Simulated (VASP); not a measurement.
Crystal: BiB2Sb.

```
Sb Bi B
1.0
     1.89665    1.09503    6.20180
    -1.89665    1.09503    6.20180
     0.00000   -2.19007    6.20180
Sb Bi B
1 1 2
Direct
  0.00034 0.00034 0.00034
  0.49971 0.49971 0.49971
  0.62811 0.62811 0.62811
  0.12185 0.12185 0.12185
```

Base run:

| Quantity | Value |
| --- | --- |
| Program | VASP 6.6.1 |
| Functional | PBE |
| Potentials or basis | VASP PAW PBE potentials, release 64 (Sb, Bi_d, B) |
| Cutoff | 500 eV |
| k mesh | 6 × 6 × 6 |
| Occupations | gaussian, width 0.01 eV |
| Spin | no spin polarisation |

Its results: band gap on the k mesh 0.58 eV (least direct gap 0.87 eV); pressure 1.5 GPa; largest force 0.046 eV/Å.

The run is repeated on the same cell with these changes: k mesh from 6 × 6 × 6 to 2 × 2 × 2. What comes out?

Band gap on the k mesh 0.58 eV (least direct gap 0.78 eV); pressure 3.6 GPa; largest force 0.372 eV/Å.

Caveats: some runs use coarse meshes; spin-orbit coupling is left out, which moves the levels of the heavy elements.

A k mesh can miss the band edges.

Of two timed runs behind this (PBE single point; inputs of 4 atoms), the shorter took 48 s of wall time and the longer 72 s, on one MPI rank of Intel Xeon (Emerald Rapids) or Intel Xeon 8481C. Launch command: `mpirun -np 1 vasp_std > vasp.out`. The hosts were shared with other jobs.
